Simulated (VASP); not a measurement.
# RaS (Cmcm) in VASP: relaxation of shape and atoms at fixed volume with PBEsol

Aim: the relaxation of shape and atoms at fixed volume of RaS with PBEsol.

All numbers are computed with VASP 6.6.1; they aren't measurements. Logs are shortened: lines on timing, memory, paths and dates and some standing lists are left out, and cuts for length are marked.

## 1. The cell of the first run

The structure is orthorhombic, space group Cmcm (No. 63). The conventional cell has a = 4.704 Å, b = 12.431 Å, c = 4.635 Å, α = 90.00°, β = 90.00°, γ = 90.00°. Within 4.8 Å of Ra (site symmetry m2m) lie 7 S at 3.45 to 3.61 Å and 10 Ra at 4.21 to 4.70 Å. S (site symmetry m2m) has 2 S at 2.81 Å and 7 Ra at 3.45 to 3.61 Å within 3.7 Å.

## 2. Relaxation of shape and atoms at fixed volume, PBEsol

INCAR

```
PREC     = Accurate       # precision mode
ENCUT    = 600            # plane-wave cutoff, eV
EDIFF    = 1E-6           # SCF threshold, eV
ISMEAR   = 0              # smearing method
SIGMA    = 0.05           # smearing width, eV
LREAL    = False          # projectors in reciprocal space
LASPH    = True           # aspherical terms in the spheres
NELM     = 100            # most SCF steps
ALGO     = Normal         # electronic algorithm
ISIF     = 4              # what is computed and relaxed
LWAVE    = False          # write WAVECAR
LCHARG   = False          # write CHGCAR
GGA      = PS             # functional
IBRION   = 2              # ionic algorithm
NSW      = 60             # ionic steps
EDIFFG   = -0.04          # ionic threshold
```

KPOINTS

```
Automatic mesh
0
Gamma
  4 4 4
```

POSCAR

```
RaS
1.0
    2.3520175216     -6.2152904086      0.0000000000
    2.3520175216      6.2152904086      0.0000000000
    0.0000000000      0.0000000000      4.6351693095
Ra S
2 2
Direct
    0.8547500000      0.1452500000      0.2500000000
    0.1452500000      0.8547500000      0.7500000000
    0.5640000000      0.4360000000      0.2500000000
    0.4360000000      0.5640000000      0.7500000000
```

Potentials or basis: VASP PAW PBE potentials, release 64 (Ra_sv, S).

Started as:

```console
> cat potpaw_PBE.64/Ra_sv/POTCAR potpaw_PBE.64/S/POTCAR > POTCAR
> mpirun -np 1 vasp_std > vasp.out
```

OUTCAR:

```text
PREC = Accurate
   ENCUT = 600
   EDIFF = 1E-6
   ISMEAR = 0
   LREAL = False
   LASPH = True
   NELM = 100
   ISIF = 4
   GGA = PS
   IBRION = 2
   NSW = 60
   EDIFFG = -0.04

 ion  position               nearest neighbor table
   1  0.855  0.145  0.250-
   2  0.145  0.855  0.750-
   3  0.564  0.436  0.250-
   4  0.436  0.564  0.750-

  LATTYP: Found a base centered orthorhombic cell.
 ALAT       =     4.7040350432
 B/A-ratio  =     2.6425357598
 C/A-ratio  =     0.9853602847

  Lattice vectors:

 A1 = (   2.3520175216,  -6.2152904086,   0.0000000000)
 A2 = (   2.3520175216,   6.2152904086,   0.0000000000)
 A3 = (   0.0000000000,   0.0000000000,   4.6351693095)

Analysis of symmetry for initial positions (statically):
=====================================================================
 Subroutine PRICEL returns:
 Original cell was already a primitive cell.

 Routine SETGRP: Setting up the symmetry group for a
 base centered orthorhombic supercell.

 Subroutine GETGRP returns: Found  8 space group operations
 (whereof  4 operations were pure point group operations)
 out of a pool of  8 trial point group operations.

The static configuration has the point symmetry C_2h.
 The point group associated with its full space group is D_2h.

Analysis of symmetry for dynamics (positions and initial velocities):
=====================================================================
 Subroutine PRICEL returns:
 Original cell was already a primitive cell.

 Routine SETGRP: Setting up the symmetry group for a
 base centered orthorhombic supercell.

 Subroutine GETGRP returns: Found  8 space group operations
 (whereof  4 operations were pure point group operations)
 out of a pool of  8 trial point group operations.

The dynamic configuration has the point symmetry C_2h.
 The point group associated with its full space group is D_2h.

 Subroutine INISYM returns: Found  8 space group operations
 (whereof  4 operations are pure point group operations),
 and found     1 'primitive' translations

----------------------------------------------------------------------------------------

                                     Primitive cell

  volume of cell :     135.5182

[... 87 lines left out ...]
   NELM   =    100;   NELMIN=  2; NELMDL= -5     # of ELM steps
   EDIFF  = 0.1E-05   stopping-criterion for ELM
   LREAL  =      F    real-space projection
   EDIFFG = -.4E-01   stopping-criterion for IOM
   NSW    =     60    number of steps for IOM
   IBRION =      2    ionic relax: 0-MD 1-quasi-New 2-CG
   NFREE  =      1    steps in history (QN), initial steepest desc. (CG)
   ISIF   =      4    stress and relaxation
   ISYM   =      2    0-nonsym 1-usesym 2-fastsym
   POTIM  = 0.5000    time-step for ionic-motion
   TEBEG  =    0.0;   TEEND  =   0.0 temperature during run
   PSTRESS=    0.0 pullay stress
   NELECT =      32.0000    total number of electrons
   NUPDOWN=      -1.0000    fix difference up-down
   EMIN   =  10.00;   EMAX   =-10.00  energy-range for DOS
   EFERMI =   0.00;   METHOD = LEGACY
   ISMEAR =     0;   SIGMA  =   0.05  broadening in eV -4-tet -1-fermi 0-gaus
   EFERMI_NEDOS =   21; number of points for ismear=-14 and -15
   IALGO  =     38    algorithm
   IMIX   =      4    mixing-type and parameters
     AMIX     =   0.40;   BMIX     =  1.00
     AMIX_MAG =   1.60;   BMIX_MAG =  1.00
  volume/ion in A,a.u.               =      33.88       228.63
  Fermi-wavevector in a.u.,A,eV,Ry     =   1.011872  1.912161 13.930804  1.023885
  Thomas-Fermi vector in A             =   2.144948
   LORBIT       =      0    0 simple, 1 ext, 2 COOP (PROOUT), +10 PAW based schemes
   GGA     = PS    functional components
   LHFCALC =     F    Hartree Fock is set to
   AEXX    =    0.0000 exact exchange contribution
   IVDW    =     0    specifies the selected vdW correction
   LEPSILON=     F    determine dielectric tensor
   LRPA    =     F    only Hartree local field effects (RPA)
 conjugate gradient relaxation of ions
 non-spin polarized calculation
 Gauss-broadening in eV      SIGMA  =   0.05
  energy-cutoff  :      600.00
  volume of cell :      135.52
 maximum number of plane-waves:      4549
 NGX is ok and might be reduce to    54
   NGX = 27   NGY = 27   NGZ = 19

--------------------------------------- Ionic step        1  -------------------------------------------

 number of electron      32.0000001 magnetization

 Free energy of the ion-electron system (eV)
  ---------------------------------------------------
  ext. energy  EPLUGINS =         0.00000000
  ---------------------------------------------------
  free energy    TOTEN  =       -16.69558508 eV

  energy without entropy =      -16.69447008  energy(sigma->0) =      -16.69502758

------------------------ aborting loop because EDIFF is reached ----------------------------------------

  FORCE on cell =-STRESS in cart. coord.  units (eV):
  Direction    XX          YY          ZZ          XY          YZ          ZX
  --------------------------------------------------------------------------------------
  -------------------------------------------------------------------------------------
  Total       -6.3970203     -2.7721796      3.6857479      0.0000000      0.0000000      0.0000000
  in kB      -75.6294139    -32.7743710     43.5751242      0.0000000      0.0000000      0.0000000
  external PRESSURE =     -21.6095536 kB  Pullay stress =       0.0000000 kB
[... 95 lines left out ...]
  FREE ENERGIE OF THE ION-ELECTRON SYSTEM (eV)
  ---------------------------------------------------
  free  energy   TOTEN  =       -18.5981511237 eV

  energy  without entropy=      -18.5981511237  energy(sigma->0) =      -18.59815112

[... ionic steps 4 to 15 ...]

--------------------------------------- Ionic step       16  -------------------------------------------

 number of electron      31.9999999 magnetization

------------------------ aborting loop because EDIFF is reached ----------------------------------------
[... 71 lines left out ...]
--------------------------------------- Ionic step       18  -------------------------------------------

 number of electron      32.0000000 magnetization

 Free energy of the ion-electron system (eV)
  ---------------------------------------------------
  ext. energy  EPLUGINS =         0.00000000
  ---------------------------------------------------
  free energy    TOTEN  =       -19.31693999 eV

  energy without entropy =      -19.31693999  energy(sigma->0) =      -19.31693999

 E-fermi :   2.8770     XC(G=0):  -9.1300

 val. band max:        2.6560396965   @ k =   0.0000   0.0000   0.0000
 cond. band min:       4.8974350765   @ k =   0.5000   0.5000   0.0000
 fundamental gap:      2.2413953800
 Fermi energy:         2.8769861789

 k-point     1 :       0.0000    0.0000    0.0000
  band No.  band energies     occupation
      1     -25.6817      2.00000
      2     -25.6064      2.00000
      3      -8.1432      2.00000
      4      -7.6953      2.00000
      5      -7.6465      2.00000
      6      -7.6114      2.00000
[... 503 lines left out ...]
  FREE ENERGIE OF THE ION-ELECTRON SYSTEM (eV)
  ---------------------------------------------------
  free  energy   TOTEN  =       -19.3169399906 eV

  energy  without entropy=      -19.3169399906  energy(sigma->0) =      -19.31693999

 reached required accuracy - stopping structural energy minimisation
```

OSZICAR:

```text
N       E                     dE             d eps       ncg     rms          rms(c)
DAV:   1     0.308671205716E+03    0.30867E+03   -0.13507E+04   840   0.152E+03
DAV:   2     0.170911709734E+02   -0.29158E+03   -0.28428E+03  1220   0.357E+02
DAV:   3    -0.167047296948E+02   -0.33796E+02   -0.32770E+02  1072   0.115E+02
DAV:   4    -0.182463680315E+02   -0.15416E+01   -0.15299E+01  1360   0.258E+01
[... 173 lines left out ...]
DAV:   2    -0.193184493048E+02    0.15097E-02   -0.20155E-02  1016   0.942E-01    0.182E-01
DAV:   3    -0.193173221360E+02    0.11272E-02   -0.11751E-03  1048   0.247E-01    0.108E-01
DAV:   4    -0.193169338598E+02    0.38828E-03   -0.11216E-03  1000   0.209E-01    0.276E-02
DAV:   5    -0.193169400965E+02   -0.62367E-05   -0.10263E-04   940   0.648E-02    0.267E-02
DAV:   6    -0.193169399906E+02    0.10584E-06   -0.50245E-06  1068   0.153E-02
  18 F= -.19316940E+02 E0= -.19316940E+02  d E =-.156845E-02
```

Run time: 16 min. Hardware: 1 thread of Intel Xeon Platinum 8559C (Emerald Rapids), shared host; peak memory 0.38 GiB.

Results:

* Free energy: -19.3169 eV
* Energy gained by relaxing: 655.3 meV/atom
* Ionic steps: 18
* Pressure after relaxing: -1.8 GPa
* Largest force after relaxing: 0.032 eV/Å
* Band gap on the k mesh: 2.24 eV

Forces in eV/Å, atoms in the order of the input:
```
Ra   0.000 -0.023  0.000
Ra   0.000  0.023  0.000
S    0.000 -0.032  0.000
S    0.000  0.032  0.000
```

Stress tensor (GPa, compression positive):
```
-1.80  0.00  0.00
 0.00 -1.92  0.00
 0.00  0.00 -1.81
```

Step by step:
```tsv
step	energy change (eV)	largest force (eV/Å)	pressure (GPa)	volume (Å³)
1	0.0000	2.5771	-2.16	135.52
2	-1.1561	1.9923	-2.62	135.52
3	-1.9026	1.1090	-3.11	135.52
4	-1.9668	0.9100	-3.26	135.52
5	-2.2978	0.5809	-2.89	135.52
6	-2.3904	0.1821	-2.40	135.52
7	-2.4089	0.2919	-2.55	135.52
8	-2.5316	0.2121	-2.86	135.52
9	-2.5605	0.3223	-2.91	135.52
10	-2.5608	0.3461	-2.91	135.52
11	-2.5858	0.2318	-2.78	135.52
12	-2.5962	0.1178	-2.53	135.52
13	-2.6130	0.0761	-2.29	135.52
14	-2.6197	0.0513	-2.00	135.52
15	-2.6198	0.0542	-1.99	135.52
16	-2.6198	0.0527	-2.04	135.52
17	-2.6207	0.0438	-1.97	135.52
18	-2.6214	0.0316	-1.84	135.52
```

Final structure:
```
CELL_PARAMETERS angstrom
2.14437 -6.33560 0.00000
2.14437 6.33560 0.00000
0.00000 0.00000 4.98747
ATOMIC_POSITIONS crystal
Ra 0.87699 0.12301 0.25000
Ra 0.12301 0.87699 0.75000
S 0.62370 0.37630 0.25000
S 0.37630 0.62370 0.75000
```

Levels at points of the mesh, in eV from the valence-band top:
```tsv
k point	band 14	band 15	band 16	band 17	band 18	band 19
(0.00, 0.00, 0.00)	-0.11	-0.01	0.00	2.33	2.60	2.99
(0.50, 0.00, 0.00)	-1.36	-1.07	-0.11	4.49	4.55	4.74
(0.50, 0.50, 0.00)	-0.07	-0.02	0.00	2.24	3.29	3.94
(0.00, 0.00, 0.50)	-0.72	-0.49	-0.49	4.35	4.35	4.40
(0.50, 0.00, 0.50)	-0.51	-0.11	-0.11	3.14	3.14	4.56
(0.50, 0.50, 0.50)	-0.70	-0.62	-0.62	4.56	4.56	5.01
```

Caveat: the PAW data sets were made with another functional, which shifts forces and pressure a little; spin-orbit coupling is left out, which moves the levels of the heavy elements. A k mesh can miss the band edges.
